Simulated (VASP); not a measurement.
# SrTeO (I4mm) in VASP: further runs

SrTeO is run at these levels: LDA; tasks: single point.

All numbers are computed with VASP 6.6.1; they aren't measurements. Logs are shortened: lines on timing, memory, paths and dates and some standing lists are left out, and cuts for length are marked.

### 1 The cell of the first run

The structure is tetragonal, space group I4mm (No. 107). The conventional cell has a = 4.062 Å, b = 4.062 Å, c = 7.496 Å, α = 90.00°, β = 90.00°, γ = 90.00°. Sr (site symmetry 4mm) has 5 Te at 2.97 to 2.98 Å and 5 O at 2.97 to 2.98 Å within 3.9 Å. Te (site symmetry 4mm) has 1 O at 1.54 Å within 2.1 Å. Within 2.1 Å of O (site symmetry 4mm) lie 1 Te at 1.54 Å.

### 2 Single point, LDA

The input, INCAR:

```
ALGO = Normal
EDIFF = 1E-7
ENCUT = 520
GGA = CA
ISIF = 2
ISMEAR = 0
LASPH = True
LCHARG = True
LELF = True
LREAL = False
LVHAR = True
LWAVE = False
NBANDS = 18
NELM = 100
PREC = Accurate
SIGMA = 0.1
```

The input, KPOINTS:

```
k-points
0
Gamma
  6 6 6
```

The input, POSCAR:

```
SrTeO
1.0
   -2.0312406015      2.0312406015      3.7477819549
    2.0312406015     -2.0312406015      3.7477819549
    2.0312406015      2.0312406015     -3.7477819549
Sr Te O
1 1 1
Direct
    0.0000000000      0.0000000000      0.0000000000
    0.3970000000      0.3970000000      0.0000000000
    0.6030000000      0.6030000000      0.0000000000
```

Potentials or basis: VASP PAW LDA potentials, release 64 (Sr_sv, Te, O).

Launch:

```
> cat potpaw_LDA.64/Sr_sv/POTCAR potpaw_LDA.64/Te/POTCAR potpaw_LDA.64/O/POTCAR > POTCAR
> mpirun -np 1 vasp_std > vasp.out
```

OUTCAR:

```text
EDIFF = 1E-7
   ENCUT = 520
   GGA = CA
   ISIF = 2
   ISMEAR = 0
   LASPH = True
   LREAL = False
   NELM = 100
   PREC = Accurate

 ion  position               nearest neighbor table
   1  0.000  0.000  0.000-   3 2.97   3 2.97   3 2.97   2 2.97   3 2.97   2 2.97   2 2.97   2 2.97
                             2 2.98   3 2.98
   2  0.397  0.397  0.000-   3 1.54   1 2.97   1 2.97   1 2.97   1 2.97   1 2.98
   3  0.603  0.603  0.000-   2 1.54   1 2.97   1 2.97   1 2.97   1 2.97   1 2.98

  LATTYP: Found a body centered tetragonal cell.
 ALAT       =     4.0624812030
 C/A-ratio  =     1.8450704225

  Lattice vectors:

 A1 = (  -2.0312406015,   2.0312406015,   3.7477819549)
 A2 = (   2.0312406015,  -2.0312406015,   3.7477819549)
 A3 = (   2.0312406015,   2.0312406015,  -3.7477819549)

Analysis of symmetry for initial positions (statically):
=====================================================================
 Subroutine PRICEL returns:
 Original cell was already a primitive cell.

 Routine SETGRP: Setting up the symmetry group for a
 body centered tetragonal supercell.

 Subroutine GETGRP returns: Found  8 space group operations
 (whereof  8 operations were pure point group operations)
 out of a pool of 16 trial point group operations.

The static configuration has the point symmetry C_4v.

Analysis of symmetry for dynamics (positions and initial velocities):
=====================================================================
 Subroutine PRICEL returns:
 Original cell was already a primitive cell.

 Routine SETGRP: Setting up the symmetry group for a
 body centered tetragonal supercell.

 Subroutine GETGRP returns: Found  8 space group operations
 (whereof  8 operations were pure point group operations)
 out of a pool of 16 trial point group operations.

The dynamic configuration has the point symmetry C_4v.

 Subroutine INISYM returns: Found  8 space group operations
 (whereof  8 operations are pure point group operations),
 and found     1 'primitive' translations

----------------------------------------------------------------------------------------

                                     Primitive cell

  volume of cell :      61.8525

  direct lattice vectors                    reciprocal lattice vectors
    -2.031240601  2.031240601  3.747781955     0.000000000  0.246154985  0.133412244
     2.031240601 -2.031240601  3.747781955     0.246154985  0.000000000  0.133412244
     2.031240601  2.031240601 -3.747781955     0.246154985  0.246154985  0.000000000

  length of vectors
     4.722048956  4.722048956  4.722048956     0.279984113  0.279984113  0.348115718

  position of ions in fractional coordinates (direct lattice)
     0.000000000  0.000000000  0.000000000
     0.397000000  0.397000000  0.000000000
     0.603000000  0.603000000  0.000000000

  ion indices of the primitive-cell ions
   primitive index   ion index
                 1           1
                 2           2
                 3           3

----------------------------------------------------------------------------------------

 KPOINTS: k-points

Automatic generation of k-mesh.
 Grid dimensions read from file:
 generate k-points for:    6    6    6

 Generating k-lattice:

  Cartesian coordinates                     Fractional coordinates (reciprocal lattice)
     0.000000000  0.041025831  0.022235374     0.166666667  0.000000000 -0.000000000
     0.041025831  0.000000000  0.022235374     0.000000000  0.166666667 -0.000000000
     0.041025831  0.041025831  0.000000000     0.000000000  0.000000000  0.166666667

  Length of vectors
     0.046664019  0.046664019  0.058019286

  Shift w.r.t. Gamma in fractional coordinates (k-lattice)
     0.000000000  0.000000000  0.000000000

 Subroutine IBZKPT returns following result:
 ===========================================

 Found     30 irreducible k-points:

 Following reciprocal coordinates:
            Coordinates               Weight
  0.000000  0.000000  0.000000      1.000000
  0.166667  0.000000 -0.000000      8.000000
  0.333333  0.000000 -0.000000      8.000000
  0.500000  0.000000 -0.000000      4.000000
  0.166667  0.166667 -0.000000      8.000000
  0.333333  0.166667 -0.000000     16.000000
[... 16 lines left out ...]
 -0.333333 -0.333333  0.166667      8.000000
 -0.166667 -0.333333  0.166667      8.000000
 [... further k-points ...]
   k-points           NKPTS =     30   k-points in BZ     NKDIM =     30   number of bands    NBANDS=     18
   number of dos      NEDOS =    301   number of ions     NIONS =      3
   total plane-waves  NPLWV =  46656
   dimension x,y,z NGX =    36 NGY =   36 NGZ =   36
   dimension x,y,z NGXF=    72 NGYF=   72 NGZF=   72
   ions per type =               1   1   1
   NGX,Y,Z   is equivalent  to a cutoff of  12.67, 12.67, 12.67 a.u.
   NGXF,Y,Z  is equivalent  to a cutoff of  25.35, 25.35, 25.35 a.u.
 SYSTEM =  unknown system
   PREC   = accura    normal or accurate (medium, high low for compatibility)
   ISTART =      0    job   : 0-new  1-cont  2-samecut
   ICHARG =      2    charge: 1-file 2-atom 10-const
   ISPIN  =      1    spin polarized calculation?
   LNONCOLLINEAR =      F non collinear calculations
   LSORBIT =      F    spin-orbit coupling
   LASPH  =      T    aspherical Exc in radial PAW
   ENCUT  =  520.0 eV  38.22 Ry    6.18 a.u.   8.78  8.78  8.78*2*pi/ulx,y,z
   NELM   =    100;   NELMIN=  2; NELMDL= -5     # of ELM steps
   EDIFF  = 0.1E-06   stopping-criterion for ELM
   LREAL  =      F    real-space projection
   EDIFFG = 0.1E-05   stopping-criterion for IOM
   NSW    =      0    number of steps for IOM
   IBRION =     -1    ionic relax: 0-MD 1-quasi-New 2-CG
   NFREE  =      0    steps in history (QN), initial steepest desc. (CG)
   ISIF   =      2    stress and relaxation
   ISYM   =      2    0-nonsym 1-usesym 2-fastsym
   POTIM  = 0.5000    time-step for ionic-motion
   TEBEG  =    0.0;   TEEND  =   0.0 temperature during run
   PSTRESS=    0.0 pullay stress
   NELECT =      22.0000    total number of electrons
   NUPDOWN=      -1.0000    fix difference up-down
   EMIN   =  10.00;   EMAX   =-10.00  energy-range for DOS
   EFERMI =   0.00;   METHOD = LEGACY
   ISMEAR =     0;   SIGMA  =   0.10  broadening in eV -4-tet -1-fermi 0-gaus
   EFERMI_NEDOS =   21; number of points for ismear=-14 and -15
   IALGO  =     38    algorithm
   IMIX   =      4    mixing-type and parameters
     AMIX     =   0.40;   BMIX     =  1.00
     AMIX_MAG =   1.60;   BMIX_MAG =  1.00
  volume/ion in A,a.u.               =      20.62       139.13
  Fermi-wavevector in a.u.,A,eV,Ry     =   1.159925  2.191941 18.305643  1.345427
  Thomas-Fermi vector in A             =   2.296513
   LORBIT       =      0    0 simple, 1 ext, 2 COOP (PROOUT), +10 PAW based schemes
   GGA     = CA    functional components
   LHFCALC =     F    Hartree Fock is set to
   AEXX    =    0.0000 exact exchange contribution
   IVDW    =     0    specifies the selected vdW correction
   LEPSILON=     F    determine dielectric tensor
   LRPA    =     F    only Hartree local field effects (RPA)
 non-spin polarized calculation
 Gauss-broadening in eV      SIGMA  =   0.10
  energy-cutoff  :      520.00
  volume of cell :       61.85
 maximum number of plane-waves:      1681
   NGX = 17   NGY = 17   NGZ = 17

 number of electron      22.0000000 magnetization

 Free energy of the ion-electron system (eV)
  ---------------------------------------------------
  ext. energy  EPLUGINS =         0.00000000
  ---------------------------------------------------
  free energy    TOTEN  =       -10.51281163 eV

  energy without entropy =      -10.50890604  energy(sigma->0) =      -10.51085884

 E-fermi :   6.3496     XC(G=0): -10.2205

 val. band max:        6.2387030697   @ k =  -0.3333  -0.3333   0.3333
 cond. band min:       6.3753718813   @ k =  -0.1667  -0.1667   0.1667
 fundamental gap:      0.1366688116
 Fermi energy:         6.3496405540

 k-point     1 :       0.0000    0.0000    0.0000
  band No.  band energies     occupation
      1     -29.3050      2.00000
      2     -15.8301      2.00000
      3     -11.5378      2.00000
      4     -11.5378      2.00000
      5     -11.4132      2.00000
      6      -4.1447      2.00000
[... 10 lines left out ...]
     17      12.3385      0.00000
     18      12.3385      0.00000

 k-point     2 :       0.1667    0.0000   -0.0000
  band No.  band energies     occupation
      1     -29.2995      2.00000
      2     -15.8566      2.00000
      3     -11.5372      2.00000
      4     -11.5246      2.00000
      5     -11.4299      2.00000
      6      -4.1698      2.00000
[... 10 lines left out ...]
     17      12.3053      0.00000
     18      13.0784      0.00000

 k-point     3 :       0.3333    0.0000   -0.0000
  band No.  band energies     occupation
      1     -29.2885      2.00000
      2     -15.9096      2.00000
      3     -11.5385      2.00000
      4     -11.4980      2.00000
      5     -11.4603      2.00000
      6      -4.1939      2.00000
[... 10 lines left out ...]
     17      12.4624      0.00000
     18      13.2077      0.00000

 k-point     4 :       0.5000    0.0000   -0.0000
  band No.  band energies     occupation
      1     -29.2830      2.00000
      2     -15.9358      2.00000
      3     -11.5416      2.00000
      4     -11.4844      2.00000
      5     -11.4726      2.00000
      6      -4.1932      2.00000
[... 375 lines left out ...]
      4     -11.5076      2.00000
      5     -11.4786      2.00000
      6      -4.2795      2.00000
[... 10 lines left out ...]
     17      11.8301      0.00000
     18      13.5105      0.00000

 k-point    23 :      -0.3333   -0.3333    0.1667
  band No.  band energies     occupation
      1     -29.2898      2.00000
      2     -15.8450      2.00000
      3     -11.6281      2.00000
      4     -11.5963      2.00000
      5     -11.4652      2.00000
      6      -4.3862      2.00000
[... 10 lines left out ...]
     17      11.6910      0.00000
     18      14.1732      0.00000

 k-point    24 :      -0.1667   -0.3333    0.1667
  band No.  band energies     occupation
      1     -29.2957      2.00000
      2     -15.8406      2.00000
      3     -11.5673      2.00000
      4     -11.5389      2.00000
      5     -11.5063      2.00000
      6      -4.4228      2.00000
[... 10 lines left out ...]
     17      11.6505      0.00000
     18      13.5489      0.00000

 [... further k-points ...]
[... 5 lines left out ...]
  --------------------------------------------------------------------------------------
  -------------------------------------------------------------------------------------
  Total        4.5643492      4.5643492     40.8535648      0.0000000      0.0000000      0.0000000
  in kB      118.2312817    118.2312817   1058.2383495      0.0000000      0.0000000      0.0000000
  external PRESSURE =     431.5669710 kB  Pullay stress =       0.0000000 kB

 VOLUME and BASIS-vectors are now :
 -----------------------------------------------------------------------------
  energy-cutoff  :      520.00
  volume of cell :       61.85
      direct lattice vectors                 reciprocal lattice vectors
    -2.031240601  2.031240601  3.747781955     0.000000000  0.246154985  0.133412244
     2.031240601 -2.031240601  3.747781955     0.246154985  0.000000000  0.133412244
     2.031240601  2.031240601 -3.747781955     0.246154985  0.246154985  0.000000000

 POSITION                                       TOTAL-FORCE (eV/Angst)
 -----------------------------------------------------------------------------------
      0.00000      0.00000      0.00000         0.000000      0.000000     -0.317302
      0.00000      0.00000      2.97574         0.000000      0.000000    -25.602223
      0.00000      0.00000      4.51983        -0.000000     -0.000000     25.919525
 -----------------------------------------------------------------------------------
    total drift:                                0.000000      0.000000      0.000432

  FREE ENERGIE OF THE ION-ELECTRON SYSTEM (eV)
  ---------------------------------------------------
  free  energy   TOTEN  =       -10.5128116349 eV

  energy  without entropy=      -10.5089060418  energy(sigma->0) =      -10.51085884
```

It took 16 s on 1 thread of Intel Xeon 6975P-C (Granite Rapids), shared host; peak memory 0.18 GiB.

Results:

```
Free energy            : -10.5128 eV
Pressure               : 43.2 GPa
Largest force          : 25.920 eV/Å
Band gap on the k mesh : zero (band 11 reaches 6.39 eV, above the bottom of band 12 at 6.24 eV)
```

Forces on the atoms (eV/Å):
```
Sr    0.000   0.000  -0.317
Te    0.000   0.000 -25.602
O     0.000   0.000  25.920
```

Stress tensor (GPa, compression positive):
```
 11.82   0.00   0.00
  0.00  11.82   0.00
  0.00   0.00 105.82
```

Caveat: the k points lie up to 0.36 Å⁻¹ apart; spin-orbit coupling is left out, which moves the levels of the heavy elements; forces of over 1 eV/Å act on the atoms, so gaps and moduli don't describe the material at rest.

### 3 Single point, LDA

This run uses another cell than the first one, of 32.49 Å³/atom, 1.576 times its volume.

The input, INCAR:

```
PREC = Accurate ; ENCUT = 520
EDIFF = 1E-7 ; ISMEAR = 0
SIGMA = 0.01 ; LREAL = False
LASPH = True ; NELM = 100
ALGO = Normal ; ISIF = 2
LWAVE = False ; LCHARG = False
NBANDS = 18
```

The input, KPOINTS:

```
Automatic mesh
0
Gamma
  8 8 8
```

The input, POSCAR:

```
SrTeO
1.0
   -2.3136404956      2.3136404956      4.5515285239
    2.3136404956     -2.3136404956      4.5515285239
    2.3136404956      2.3136404956     -4.5515285239
Sr Te O
1 1 1
Direct
   -0.1053710366     -0.1053710366      0.0000000000
    0.4458130257      0.4458130257      0.0000000000
    0.6595580109      0.6595580109      0.0000000000
```

Potentials or basis: VASP PAW LDA potentials, release 64 (Sr_sv, Te, O).

Launch:

```
> cat potpaw_LDA.64/Sr_sv/POTCAR potpaw_LDA.64/Te/POTCAR potpaw_LDA.64/O/POTCAR > POTCAR
> mpirun -np 1 vasp_std > vasp.out
```

Wall time 63 s (1 thread of Intel Xeon 6975P-C (Granite Rapids), shared host); peak memory 0.29 GiB.

Results (log left out):

| Item | Value |
| --- | --- |
| Free energy | -15.3055 eV |
| Pressure | 0.3 GPa |
| Largest force | 0.146 eV/Å |
| Band gap on the k mesh | 0.92 eV, indirect (least direct gap 0.93 eV) |

Forces in eV/Å, atoms in the order of the input:
```
Sr   0.000  0.000  0.146
Te   0.000  0.000 -0.068
O    0.000  0.000 -0.078
```

Stress tensor (GPa, compression positive):
```
0.07 0.00 0.00
0.00 0.07 0.00
0.00 0.00 0.74
```

Levels at points of the mesh, in eV from the valence-band top:
```
           k point  band 9  band 10  band 11  band 12  band 13  band 14
(0.00, 0.00, 0.00)   -2.97    -0.09    -0.09     2.08     2.31     2.80
(0.50, 0.00, 0.00)   -3.04    -1.43    -0.59     1.62     3.77     5.19
(0.50, 0.50, 0.00)   -3.37    -0.98    -0.65     2.64     3.78     4.15
(0.50, 0.50, 0.50)   -2.95     0.00     0.00     0.97     1.93     3.83
```

Caveat: spin-orbit coupling is left out, which moves the levels of the heavy elements. A k mesh can miss the band edges.
